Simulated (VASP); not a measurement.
# MgO (R-3m) in VASP: single point with r2SCAN

Aim: the single point of MgO with r2SCAN.

Everything below comes from runs of VASP 6.6.1. Logs are shortened: lines on timing, memory, paths and dates and some standing lists are left out, and cuts for length are marked.

### 1 The cell of the first run

It takes space group R-3m (No. 166, trigonal). The conventional cell has a = 3.710 Å, b = 3.710 Å, c = 4.274 Å, α = 90.00°, β = 90.00°, γ = 120.00°. Mg (site symmetry -3m) has 8 O at 2.14 to 2.26 Å and 6 Mg at 2.57 Å within 2.8 Å. Within 2.8 Å of O (site symmetry -3m) lie 8 Mg at 2.14 to 2.26 Å and 6 O at 2.57 Å.

### 2 Single point, r2SCAN (strain along [111] -5.9%)

Contents of POSCAR:

```
MgO
1.0
    2.5714942600     -0.0518548678     -0.0518548678
   -0.0518548678      2.5714942600     -0.0518548678
   -0.0518548678     -0.0518548678      2.5714942600
Mg O
1 1
Direct
    0.0000000000      0.0000000000      0.0000000000
    0.5000000000      0.5000000000      0.5000000000
```

Contents of INCAR.step1:

```
PREC = Accurate
ENCUT = 920
ISMEAR = 0
SIGMA = 0.01
LREAL = F
LASPH = T
NELM = 120
NBANDS = 15
GGA = PE
ALGO = Normal
EDIFF = 1E-5
LWAVE = T
LCHARG = F
GGA_COMPAT = F
```

Contents of INCAR.step2:

```
PREC = Accurate
ENCUT = 920
EDIFF = 1E-6
ISMEAR = 0
SIGMA = 0.01
LREAL = F
LASPH = T
NELM = 120
ALGO = Normal
ISIF = 2
LWAVE = F
LCHARG = F
METAGGA = R2SCAN
LMIXTAU = T
NBANDS = 15
ISTART = 1
GGA_COMPAT = F
```

Contents of KPOINTS:

```
regular mesh
0
Gamma
  10 10 10
```

Potentials or basis: VASP PAW PBE potentials, release 64 (Mg_sv, O).

Started as:

```console
$ cat potpaw_PBE.64/Mg_sv/POTCAR potpaw_PBE.64/O/POTCAR > POTCAR
$ cp INCAR.step1 INCAR
$ mpirun -np 1 vasp_std > vasp.out
$ cp INCAR.step2 INCAR
$ mpirun -np 1 vasp_std > vasp.out
```

OUTCAR:

```text
PREC = Accurate
   ENCUT = 920
   EDIFF = 1E-6
   ISMEAR = 0
   LREAL = F
   LASPH = T
   NELM = 120
   ISIF = 2
   METAGGA = R2SCAN
   ISTART = 1

 ion  position               nearest neighbor table
   1  0.000  0.000  0.000-
   2  0.500  0.500  0.500-

  LATTYP: Found a trigonal (rhomboedric) cell.
 ALAT       =     2.5725397147
 COS(alpha) =    -0.0398914528

  Lattice vectors:

 A1 = (   2.5714942600,  -0.0518548678,  -0.0518548678)
 A2 = (  -0.0518548678,   2.5714942600,  -0.0518548678)
 A3 = (  -0.0518548678,  -0.0518548678,   2.5714942600)

Analysis of symmetry for initial positions (statically):
=====================================================================
 Subroutine PRICEL returns:
 Original cell was already a primitive cell.

 Routine SETGRP: Setting up the symmetry group for a
 trigonal (rhombohedral) supercell.

 Subroutine GETGRP returns: Found 12 space group operations
 (whereof 12 operations were pure point group operations)
 out of a pool of 12 trial point group operations.

The static configuration has the point symmetry D_3d.

Analysis of symmetry for dynamics (positions and initial velocities):
=====================================================================
 Subroutine PRICEL returns:
 Original cell was already a primitive cell.

 Routine SETGRP: Setting up the symmetry group for a
 trigonal (rhombohedral) supercell.

 Subroutine GETGRP returns: Found 12 space group operations
 (whereof 12 operations were pure point group operations)
 out of a pool of 12 trial point group operations.

The dynamic configuration has the point symmetry D_3d.

 Subroutine INISYM returns: Found 12 space group operations
 (whereof 12 operations are pure point group operations),
 and found     1 'primitive' translations

----------------------------------------------------------------------------------------

                                     Primitive cell

  volume of cell :      16.9832

  direct lattice vectors                    reciprocal lattice vectors
     2.571494260 -0.051854868 -0.051854868     0.389201998  0.008009884  0.008009884
    -0.051854868  2.571494260 -0.051854868     0.008009884  0.389201998  0.008009884
    -0.051854868 -0.051854868  2.571494260     0.008009884  0.008009884  0.389201998

  length of vectors
     2.572539715  2.572539715  2.572539715     0.389366808  0.389366808  0.389366808

  position of ions in fractional coordinates (direct lattice)
     0.000000000  0.000000000  0.000000000
     0.500000000  0.500000000  0.500000000

  ion indices of the primitive-cell ions
   primitive index   ion index
                 1           1
                 2           2

----------------------------------------------------------------------------------------

 KPOINTS: regular mesh

Automatic generation of k-mesh.
 Grid dimensions read from file:
 generate k-points for:   10   10   10

 Generating k-lattice:

  Cartesian coordinates                     Fractional coordinates (reciprocal lattice)
     0.038920200  0.000800988  0.000800988     0.100000000 -0.000000000  0.000000000
     0.000800988  0.038920200  0.000800988    -0.000000000  0.100000000  0.000000000
     0.000800988  0.000800988  0.038920200     0.000000000  0.000000000  0.100000000

  Length of vectors
     0.038936681  0.038936681  0.038936681

  Shift w.r.t. Gamma in fractional coordinates (k-lattice)
     0.000000000  0.000000000  0.000000000

 Subroutine IBZKPT returns following result:
 ===========================================

 Found    116 irreducible k-points:

 Following reciprocal coordinates:
            Coordinates               Weight
  0.000000  0.000000  0.000000      1.000000
  0.100000 -0.000000 -0.000000      6.000000
  0.200000 -0.000000 -0.000000      6.000000
  0.300000 -0.000000 -0.000000      6.000000
  0.400000 -0.000000 -0.000000      6.000000
  0.500000 -0.000000 -0.000000      3.000000
[... 16 lines left out ...]
  0.300000  0.300000 -0.000000      6.000000
  0.400000  0.300000 -0.000000     12.000000
 [... further k-points ...]
   k-points           NKPTS =    116   k-points in BZ     NKDIM =    116   number of bands    NBANDS=     15
   number of dos      NEDOS =    301   number of ions     NIONS =      2
   total plane-waves  NPLWV =  21952
   dimension x,y,z NGX =    28 NGY =   28 NGZ =   28
   dimension x,y,z NGXF=    56 NGYF=   56 NGZF=   56
   ions per type =               1   1
   NGX,Y,Z   is equivalent  to a cutoff of  18.09, 18.09, 18.09 a.u.
   NGXF,Y,Z  is equivalent  to a cutoff of  36.19, 36.19, 36.19 a.u.
 SYSTEM =  unknown system
   PREC   = accura    normal or accurate (medium, high low for compatibility)
   ISTART =      1    job   : 0-new  1-cont  2-samecut
   ICHARG =      0    charge: 1-file 2-atom 10-const
   ISPIN  =      1    spin polarized calculation?
   LNONCOLLINEAR =      F non collinear calculations
   LSORBIT =      F    spin-orbit coupling
   LASPH  =      T    aspherical Exc in radial PAW
   ENCUT  =  920.0 eV  67.62 Ry    8.22 a.u.   6.36  6.36  6.36*2*pi/ulx,y,z
   NELM   =    120;   NELMIN=  2; NELMDL=  0     # of ELM steps
   EDIFF  = 0.1E-05   stopping-criterion for ELM
   LREAL  =      F    real-space projection
   EDIFFG = 0.1E-04   stopping-criterion for IOM
   NSW    =      0    number of steps for IOM
   IBRION =     -1    ionic relax: 0-MD 1-quasi-New 2-CG
   NFREE  =      0    steps in history (QN), initial steepest desc. (CG)
   ISIF   =      2    stress and relaxation
   ISYM   =      2    0-nonsym 1-usesym 2-fastsym
   POTIM  = 0.5000    time-step for ionic-motion
   TEBEG  =    0.0;   TEEND  =   0.0 temperature during run
   PSTRESS=    0.0 pullay stress
   NELECT =      16.0000    total number of electrons
   NUPDOWN=      -1.0000    fix difference up-down
   EMIN   =  10.00;   EMAX   =-10.00  energy-range for DOS
   EFERMI =   0.00;   METHOD = LEGACY
   ISMEAR =     0;   SIGMA  =   0.01  broadening in eV -4-tet -1-fermi 0-gaus
   EFERMI_NEDOS =   21; number of points for ismear=-14 and -15
   IALGO  =     38    algorithm
   IMIX   =      4    mixing-type and parameters
     AMIX     =   0.40;   BMIX     =  1.00
     AMIX_MAG =   1.60;   BMIX_MAG =  1.00
  volume/ion in A,a.u.               =       8.49        57.30
  Fermi-wavevector in a.u.,A,eV,Ry     =   1.604877  3.032777 35.043565  2.575629
  Thomas-Fermi vector in A             =   2.701312
   LORBIT       =      0    0 simple, 1 ext, 2 COOP (PROOUT), +10 PAW based schemes
   METAGGA = R2SCAN    functional components
   LHFCALC =     F    Hartree Fock is set to
   AEXX    =    0.0000 exact exchange contribution
   IVDW    =     0    specifies the selected vdW correction
   LEPSILON=     F    determine dielectric tensor
   LRPA    =     F    only Hartree local field effects (RPA)
 non-spin polarized calculation
 Gauss-broadening in eV      SIGMA  =   0.01
  energy-cutoff  :      920.00
  volume of cell :       16.98
 maximum number of plane-waves:      1091
 NGX is ok and might be reduce to    28

 number of electron      15.9999994 magnetization

 Free energy of the ion-electron system (eV)
  ---------------------------------------------------
  ext. energy  EPLUGINS =         0.00000000
  ---------------------------------------------------
  free energy    TOTEN  =       -14.51136508 eV

  energy without entropy =      -14.51136508  energy(sigma->0) =      -14.51136508

 E-fermi :   5.1393     XC(G=0): -12.6937

 val. band max:        5.0543787165   @ k =   0.5000   0.5000  -0.0000
 cond. band min:       9.2209718779   @ k =   0.0000   0.0000   0.0000
 fundamental gap:      4.1665931614
 Fermi energy:         5.1393155432

 k-point     1 :       0.0000    0.0000    0.0000
  band No.  band energies     occupation
      1     -72.4127      2.00000
      2     -37.4649      2.00000
      3     -37.4649      2.00000
      4     -37.4317      2.00000
      5     -14.9247      2.00000
      6       3.7242      2.00000
      7       4.0720      2.00000
      8       4.0720      2.00000
      9       9.2210      0.00000
     10      16.7423      0.00000
     11      16.7423      0.00000
     12      27.7286      0.00000
     13      27.7286      0.00000
     14      29.2154      0.00000
     15      34.6171      0.00000

 k-point     2 :       0.1000   -0.0000   -0.0000
  band No.  band energies     occupation
      1     -72.4111      2.00000
      2     -37.4766      2.00000
      3     -37.4635      2.00000
      4     -37.4342      2.00000
      5     -14.8123      2.00000
      6       3.0914      2.00000
      7       3.9111      2.00000
      8       4.1165      2.00000
      9       9.7963      0.00000
     10      16.9708      0.00000
     11      17.0431      0.00000
     12      27.5320      0.00000
     13      27.7254      0.00000
     14      29.0360      0.00000
     15      33.3607      0.00000

 k-point     3 :       0.2000   -0.0000   -0.0000
  band No.  band energies     occupation
      1     -72.4069      2.00000
      2     -37.5140      2.00000
      3     -37.4600      2.00000
      4     -37.4340      2.00000
      5     -14.5018      2.00000
      6       1.4248      2.00000
      7       3.9926      2.00000
      8       4.2355      2.00000
      9      10.9025      0.00000
     10      17.5301      0.00000
     11      17.6520      0.00000
     12      26.9167      0.00000
     13      27.3891      0.00000
     14      29.2676      0.00000
     15      31.1625      0.00000
[... 343 lines left out ...]
 k-point    23 :       0.3000    0.3000   -0.0000
  band No.  band energies     occupation
      1     -72.3912      2.00000
      2     -37.5566      2.00000
      3     -37.5379      2.00000
      4     -37.4321      2.00000
      5     -13.3603      2.00000
      6       0.2795      2.00000
      7       0.9440      2.00000
      8       4.6151      2.00000
      9      13.9442      0.00000
     10      16.4968      0.00000
     11      18.7142      0.00000
     12      24.4731      0.00000
     13      26.8175      0.00000
     14      27.7600      0.00000
     15      28.8753      0.00000

 k-point    24 :       0.4000    0.3000   -0.0000
  band No.  band energies     occupation
      1     -72.3872      2.00000
      2     -37.5879      2.00000
      3     -37.5379      2.00000
      4     -37.4289      2.00000
      5     -13.0644      2.00000
      6      -0.4610      2.00000
      7       1.0646      2.00000
      8       4.7650      2.00000
      9      13.6192      0.00000
     10      16.5527      0.00000
     11      18.8973      0.00000
     12      23.3820      0.00000
     13      26.2051      0.00000
     14      27.5178      0.00000
     15      30.5629      0.00000

 [... further k-points ...]

------------------------ aborting loop because EDIFF is reached ----------------------------------------

  FORCE on cell =-STRESS in cart. coord.  units (eV):
  Direction    XX          YY          ZZ          XY          YZ          ZX
  --------------------------------------------------------------------------------------
  -------------------------------------------------------------------------------------
  Total        1.2824140      1.2824140      1.2824140     -0.1525294     -0.1525294     -0.1525294
  in kB      120.9816240    120.9816240    120.9816240    -14.3894673    -14.3894673    -14.3894673
  external PRESSURE =     120.9816240 kB  Pullay stress =       0.0000000 kB

 VOLUME and BASIS-vectors are now :
 -----------------------------------------------------------------------------
  energy-cutoff  :      920.00
  volume of cell :       16.98
      direct lattice vectors                 reciprocal lattice vectors
     2.571494260 -0.051854868 -0.051854868     0.389201998  0.008009884  0.008009884
    -0.051854868  2.571494260 -0.051854868     0.008009884  0.389201998  0.008009884
    -0.051854868 -0.051854868  2.571494260     0.008009884  0.008009884  0.389201998

 POSITION                                       TOTAL-FORCE (eV/Angst)
 -----------------------------------------------------------------------------------
      0.00000      0.00000      0.00000        -0.000000     -0.000000      0.000000
      1.23389      1.23389      1.23389         0.000000      0.000000     -0.000000
 -----------------------------------------------------------------------------------
    total drift:                               -0.000000      0.000000      0.000000

  FREE ENERGIE OF THE ION-ELECTRON SYSTEM (eV)
  ---------------------------------------------------
  free  energy   TOTEN  =       -14.5113650826 eV

  energy  without entropy=      -14.5113650826  energy(sigma->0) =      -14.51136508
```

Run time: 3.8 min. Hardware: 1 thread of AMD EPYC 7R13 (Zen 3), shared host; peak memory 0.18 GiB.

Results:

- Free energy: -14.5114 eV
- Pressure: 12.1 GPa
- Band gap on the k mesh: 4.17 eV (least direct gap 5.15 eV)

Caveat: the cell differs from its parent crystal (strain along [111] -5.9%); the cell stands under pressure; the structure was generated, so it needn't be the stable form of MgO; the PAW data sets were made with another functional, which shifts forces and pressure a little.
